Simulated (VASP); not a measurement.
Input of a VASP 6.6.1 run:

The input INCAR:

```
SYSTEM = MoS2
ALGO = Normal ; EDIFF = 1E-6
ENCUT = 520 ; GGA = PE
ISIF = 2 ; ISMEAR = 0
IVDW = 12 ; LASPH = .TRUE.
LCHARG = .FALSE. ; LREAL = .FALSE.
LWAVE = .FALSE. ; NBANDS = 35
NELM = 80 ; PREC = Accurate
SIGMA = 0.05
```

The input KPOINTS:

```
k-points
0
G
  12 12 4
  0 0 0
```

File POSCAR:

```
MoS2
1.0
    3.1493579417      0.0000000000      0.0000000000
   -1.5746789709      2.7274239831      0.0000000000
    0.0000000000      0.0000000000     12.0917670417
Mo S
2 4
Direct
    0.3333333333      0.6666666667      0.2500000000
    0.6666666667      0.3333333333      0.7500000000
    0.3200057392      0.6400114783      0.6221508183
    0.6533390725      0.3066781450      0.1221508183
    0.3466609275      0.6933218550      0.8778491817
    0.6799942608      0.3599885217      0.3778491817
```

Potentials or basis: VASP PAW PBE potentials, release 64 (Mo_sv, S).

The run is started by

```console
$ cat potpaw_PBE.64/Mo_sv/POTCAR potpaw_PBE.64/S/POTCAR > POTCAR
$ mpirun -np 1 vasp_std > vasp.out
```

Problem. Predict the dispersion energy per atom.

Solution. -0.437 eV.

Problem. What does it give for the band gap on the k mesh?

Solution. 0.81 eV (least direct gap 1.66 eV).

Problem. What does it give for the pressure?

Solution. 2.2 GPa.

Forces on the atoms (eV/Å):
```
Mo   0.000 -0.083  0.007
Mo   0.000  0.083 -0.007
S    0.000  0.681 -0.450
S    0.000  0.768 -0.457
S    0.000 -0.768  0.457
S    0.000 -0.681  0.450
```

Caveat: the cell differs from its parent crystal (atoms displaced along several vibrational modes). A k mesh can miss the band edges.

Run time: the PBE+D3(BJ) single point behind this (6 atoms in its input) took 10 min of wall time on one MPI rank of Intel Xeon Platinum 8259CL (Skylake/Cascade Lake). The host was shared with other jobs.
